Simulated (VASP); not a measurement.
# YAl2Cd2 (I4/mmm) in VASP: single point with r2SCAN

Aim: the single point of YAl2Cd2 with r2SCAN.

Everything below comes from runs of VASP 6.6.1. Logs are shortened: lines on timing, memory, paths and dates and some standing lists are left out, and cuts for length are marked.

### Step 1. The cell of the first run

It takes space group I4/mmm (No. 139, tetragonal). Conventional cell: a = 4.507 Å, b = 4.507 Å, c = 11.566 Å, α = 90.00°, β = 90.00°, γ = 90.00°. Within 3.7 Å of Al (site symmetry -4m2) lie 4 Cd at 2.70 Å and 4 Al at 3.19 Å and 4 Y at 3.67 Å. Y (site symmetry 4/mmm) has 10 Cd at 3.49 to 4.37 Å and 8 Al at 3.67 Å and 4 Y at 4.51 Å within 4.6 Å. Within 3.6 Å of Cd (site symmetry 4mm) lie 4 Al at 2.70 Å and 1 Cd at 2.82 Å and 4 Y at 3.49 Å.

### Step 2. Single point, r2SCAN

The input, POSCAR:

```
YAl2Cd2
1.0
    0.0000000000      4.5067520000      0.0000000000
    4.5067520000      0.0000000000      0.0000000000
    2.2533760000      2.2533760000     -5.7830700000
Al Y Cd
2 1 2
Direct
    0.7500000000      0.2500000000      0.5000000000
    0.2500000000      0.7500000000      0.5000000000
    0.0000000000      0.0000000000      0.0000000000
    0.3780000000      0.3780000000      0.2440000000
    0.6220000000      0.6220000000      0.7560000000
```

The input, INCAR.step1:

```
SYSTEM = YAl2Cd2
PREC = Accurate
ENCUT = 520
ISMEAR = 0
SIGMA = 0.0558
LREAL = .False.
LASPH = .True.
NELM = 80
NBANDS = 28
GGA = PE
ALGO = Normal
EDIFF = 1E-4
LWAVE = .True.
LCHARG = .False.
```

The input, INCAR.step2:

```
SYSTEM = YAl2Cd2
PREC = Accurate
ENCUT = 520
EDIFF = 1E-7
ISMEAR = 0
SIGMA = 0.0558
LREAL = .False.
LASPH = .True.
NELM = 80
ALGO = Normal
ISIF = 2
LWAVE = .False.
LCHARG = .True.
METAGGA = R2SCAN
LMIXTAU = .True.
LELF = .True.
LVHAR = .True.
NBANDS = 28
ISTART = 1
```

The input, KPOINTS:

```
regular mesh
0
Gamma
  8 8 8
  0 0 0
```

Potentials or basis: VASP PAW PBE potentials, release 64 (Al, Y_sv, Cd).

Launch:

```
cat potpaw_PBE.64/Al/POTCAR potpaw_PBE.64/Y_sv/POTCAR potpaw_PBE.64/Cd/POTCAR > POTCAR
cp INCAR.step1 INCAR
mpirun -np 1 vasp_std > vasp.out
cp INCAR.step2 INCAR
mpirun -np 1 vasp_std > vasp.out
```

OUTCAR:

```text
SYSTEM = YAl2Cd2
   PREC = Accurate
   ENCUT = 520
   EDIFF = 1E-7
   ISMEAR = 0
   LREAL = .False.
   LASPH = .True.
   NELM = 80
   ISIF = 2
   METAGGA = R2SCAN
   ISTART = 1

 ion  position               nearest neighbor table
   1  0.750  0.250  0.500-   4 2.70   4 2.70   5 2.70   5 2.70   2 3.19   2 3.19   2 3.19   2 3.19
                             3 3.67   3 3.67   3 3.67   3 3.67
   2  0.250  0.750  0.500-   4 2.70   4 2.70   5 2.70   5 2.70   1 3.19   1 3.19   1 3.19   1 3.19
                             3 3.67   3 3.67   3 3.67   3 3.67
   3  0.000  0.000  0.000-   5 3.49   5 3.49   5 3.49   4 3.49   5 3.49   4 3.49   4 3.49   4 3.49
                             2 3.67   1 3.67   2 3.67   1 3.67   1 3.67   2 3.67   2 3.67   1 3.67
   4  0.378  0.378  0.244-   1 2.70   2 2.70   2 2.70   1 2.70   5 2.82   3 3.49   3 3.49   3 3.49
                             3 3.49
   5  0.622  0.622  0.756-   2 2.70   1 2.70   1 2.70   2 2.70   4 2.82   3 3.49   3 3.49   3 3.49
                             3 3.49

  LATTYP: Found a body centered tetragonal cell.
 ALAT       =     4.5067520000
 C/A-ratio  =     2.5664025888

  Lattice vectors:

 A1 = (  -2.2533760000,   2.2533760000,   5.7830700000)
 A2 = (   2.2533760000,  -2.2533760000,   5.7830700000)
 A3 = (   2.2533760000,   2.2533760000,  -5.7830700000)

Analysis of symmetry for initial positions (statically):
=====================================================================
 Subroutine PRICEL returns:
 Original cell was already a primitive cell.

 Routine SETGRP: Setting up the symmetry group for a
 body centered tetragonal supercell.

 Subroutine GETGRP returns: Found 16 space group operations
 (whereof 16 operations were pure point group operations)
 out of a pool of 16 trial point group operations.

The static configuration has the point symmetry D_4h.

Analysis of symmetry for dynamics (positions and initial velocities):
=====================================================================
 Subroutine PRICEL returns:
 Original cell was already a primitive cell.

 Routine SETGRP: Setting up the symmetry group for a
 body centered tetragonal supercell.

 Subroutine GETGRP returns: Found 16 space group operations
 (whereof 16 operations were pure point group operations)
 out of a pool of 16 trial point group operations.

The dynamic configuration has the point symmetry D_4h.

 Subroutine INISYM returns: Found 16 space group operations
 (whereof 16 operations are pure point group operations),
 and found     1 'primitive' translations

[... 103 lines left out ...]
   NSW    =      0    number of steps for IOM
   IBRION =     -1    ionic relax: 0-MD 1-quasi-New 2-CG
   NFREE  =      0    steps in history (QN), initial steepest desc. (CG)
   ISIF   =      2    stress and relaxation
   ISYM   =      2    0-nonsym 1-usesym 2-fastsym
   POTIM  = 0.5000    time-step for ionic-motion
   TEBEG  =    0.0;   TEEND  =   0.0 temperature during run
   PSTRESS=    0.0 pullay stress
   NELECT =      41.0000    total number of electrons
   NUPDOWN=      -1.0000    fix difference up-down
   EMIN   =  10.00;   EMAX   =-10.00  energy-range for DOS
   EFERMI =   0.00;   METHOD = LEGACY
   ISMEAR =     0;   SIGMA  =   0.06  broadening in eV -4-tet -1-fermi 0-gaus
   EFERMI_NEDOS =   21; number of points for ismear=-14 and -15
   IALGO  =     38    algorithm
   IMIX   =      4    mixing-type and parameters
     AMIX     =   0.40;   BMIX     =  1.00
     AMIX_MAG =   1.60;   BMIX_MAG =  1.00
  volume/ion in A,a.u.               =      23.49       158.53
  Fermi-wavevector in a.u.,A,eV,Ry     =   1.152677  2.178243 18.077566  1.328664
  Thomas-Fermi vector in A             =   2.289326
   LORBIT       =      0    0 simple, 1 ext, 2 COOP (PROOUT), +10 PAW based schemes
   METAGGA = R2SCAN    functional components
   LHFCALC =     F    Hartree Fock is set to
   AEXX    =    0.0000 exact exchange contribution
   IVDW    =     0    specifies the selected vdW correction
   LEPSILON=     F    determine dielectric tensor
   LRPA    =     F    only Hartree local field effects (RPA)
 non-spin polarized calculation
 Gauss-broadening in eV      SIGMA  =   0.06
  energy-cutoff  :      520.00
  volume of cell :      117.46
 maximum number of plane-waves:      3190
 NGX is ok and might be reduce to    36

 number of electron      41.0000006 magnetization

 Free energy of the ion-electron system (eV)
  ---------------------------------------------------
  ext. energy  EPLUGINS =         0.00000000
  ---------------------------------------------------
  free energy    TOTEN  =       -74.77301612 eV

  energy without entropy =      -74.77065770  energy(sigma->0) =      -74.77183691

 E-fermi :   4.1244     XC(G=0): -10.6473

 val. band max:        4.1234957693   @ k =   0.0000   0.0000   0.0000
 cond. band min:       4.1384238287   @ k =  -0.2500  -0.2500   0.2500
 fundamental gap:      0.0149280594
 Fermi energy:         4.1243506621

 k-point     1 :       0.0000    0.0000    0.0000
  band No.  band energies     occupation
      1     -41.3248      2.00000
      2     -20.6368      2.00000
      3     -20.5454      2.00000
      4     -20.5454      2.00000
      5      -5.7008      2.00000
      6      -5.5018      2.00000
[... 733 lines left out ...]
     27       7.1710      0.00000
     28       7.4629      0.00000

 [... further k-points ...]

------------------------ aborting loop because EDIFF is reached ----------------------------------------

  FORCE on cell =-STRESS in cart. coord.  units (eV):
  Direction    XX          YY          ZZ          XY          YZ          ZX
  --------------------------------------------------------------------------------------
  -------------------------------------------------------------------------------------
  Total       -3.4945651     -3.4945651     -2.9909106      0.0000000      0.0000000      0.0000000
  in kB      -47.6670138    -47.6670138    -40.7970010      0.0000000      0.0000000      0.0000000
  external PRESSURE =     -45.3770096 kB  Pullay stress =       0.0000000 kB

 VOLUME and BASIS-vectors are now :
 -----------------------------------------------------------------------------
  energy-cutoff  :      520.00
  volume of cell :      117.46
      direct lattice vectors                 reciprocal lattice vectors
     0.000000000  4.506752000  0.000000000     0.000000000  0.221889290  0.086459268
     4.506752000  0.000000000  0.000000000     0.221889290  0.000000000  0.086459268
     2.253376000  2.253376000 -5.783070000     0.000000000  0.000000000 -0.172918536

 POSITION                                       TOTAL-FORCE (eV/Angst)
 -----------------------------------------------------------------------------------
      2.25338      4.50675     -2.89154         0.000000     -0.000000      0.000000
      4.50675      2.25338     -2.89154        -0.000000      0.000000      0.000000
      0.00000      0.00000      0.00000         0.000000     -0.000000      0.000000
      2.25338      2.25338     -1.41107         0.000000      0.000000      0.860749
      4.50675      4.50675     -4.37200        -0.000000     -0.000000     -0.860749
 -----------------------------------------------------------------------------------
    total drift:                               -0.000000      0.000000      0.000000

  FREE ENERGIE OF THE ION-ELECTRON SYSTEM (eV)
  ---------------------------------------------------
  free  energy   TOTEN  =       -74.7730161158 eV

  energy  without entropy=      -74.7706576956  energy(sigma->0) =      -74.77183691
```

OUTCAR.step1:

```text
SYSTEM = YAl2Cd2
   PREC = Accurate
   ENCUT = 520
   ISMEAR = 0
   LREAL = .False.
   LASPH = .True.
   NELM = 80
[... 982 lines left out ...]
      0.00000      0.00000      0.00000        -0.000000     -0.000000      0.000000
      2.25338      2.25338     -1.41107        -0.000000     -0.000000      0.855006
      4.50675      4.50675     -4.37200         0.000000      0.000000     -0.855006
 -----------------------------------------------------------------------------------
    total drift:                               -0.000000      0.000000      0.000000

  FREE ENERGIE OF THE ION-ELECTRON SYSTEM (eV)
  ---------------------------------------------------
  free  energy   TOTEN  =       -16.0711482030 eV

  energy  without entropy=      -16.0681682281  energy(sigma->0) =      -16.06965822
```

OSZICAR.step1:

```text
N       E                     dE             d eps       ncg     rms          rms(c)
DAV:   1     0.230610467149E+03    0.23061E+03   -0.19503E+04  3304   0.135E+03
DAV:   2    -0.666344568582E+01   -0.23727E+03   -0.23090E+03  3540   0.331E+02
DAV:   3    -0.171468774187E+02   -0.10483E+02   -0.10387E+02  4960   0.639E+01
DAV:   4    -0.173451955209E+02   -0.19832E+00   -0.19794E+00  4728   0.653E+00
DAV:   5    -0.173476984854E+02   -0.25030E-02   -0.25020E-02  4336   0.625E-01    0.163E+01
DAV:   6    -0.161602390492E+02    0.11875E+01   -0.31195E+00  3860   0.126E+01    0.121E+01
DAV:   7    -0.160865524765E+02    0.73687E-01   -0.76760E-01  4740   0.396E+00    0.637E+00
DAV:   8    -0.160809684946E+02    0.55840E-02   -0.25127E-01  4004   0.215E+00    0.112E+00
DAV:   9    -0.160712456481E+02    0.97228E-02   -0.60029E-02  3728   0.842E-01    0.250E-01
DAV:  10    -0.160711341597E+02    0.11149E-03   -0.21069E-03  3844   0.201E-01    0.258E-01
DAV:  11    -0.160711482030E+02   -0.14043E-04   -0.67820E-04  3460   0.124E-01
   1 F= -.16071148E+02 E0= -.16069658E+02  d E =-.297997E-02
```

Run time: 9.4 min. Hardware: 1 thread of Intel Xeon Platinum 8259CL at 2.50GHz (Skylake/Cascade Lake), shared host; peak memory 0.42 GiB.

Results:

- Free energy: -74.7730 eV
- Pressure: -4.5 GPa
- Largest force: 0.861 eV/Å
- Band gap on the k mesh: zero (an odd number of electrons rules out a gap without spin polarisation)

Forces in eV/Å, atoms in the order of the input:
```
Al   0.000  0.000  0.000
Al   0.000  0.000  0.000
Y    0.000  0.000  0.000
Cd   0.000  0.000  0.861
Cd   0.000  0.000 -0.861
```

Levels at points of the mesh, in eV from the Fermi level:
| k point | band 18 | band 19 | band 20 | band 21 | band 22 | band 23 |
| --- | --- | --- | --- | --- | --- | --- |
| (0.00, 0.00, 0.00) | -1.72 | -1.72 | -0.47 | 0.00 | 1.17 | 1.60 |
| (0.50, 0.00, 0.00) | -3.34 | -0.73 | 0.12 | 0.40 | 0.56 | 1.33 |
| (0.50, 0.50, 0.00) | -4.83 | -2.45 | -2.16 | -1.80 | 1.67 | 1.69 |
| (0.00, 0.00, 0.50) | -1.76 | -1.13 | -0.01 | 0.59 | 0.88 | 0.88 |

Caveat: the cell stands under tension; the PAW data sets were made with another functional, which shifts forces and pressure a little.
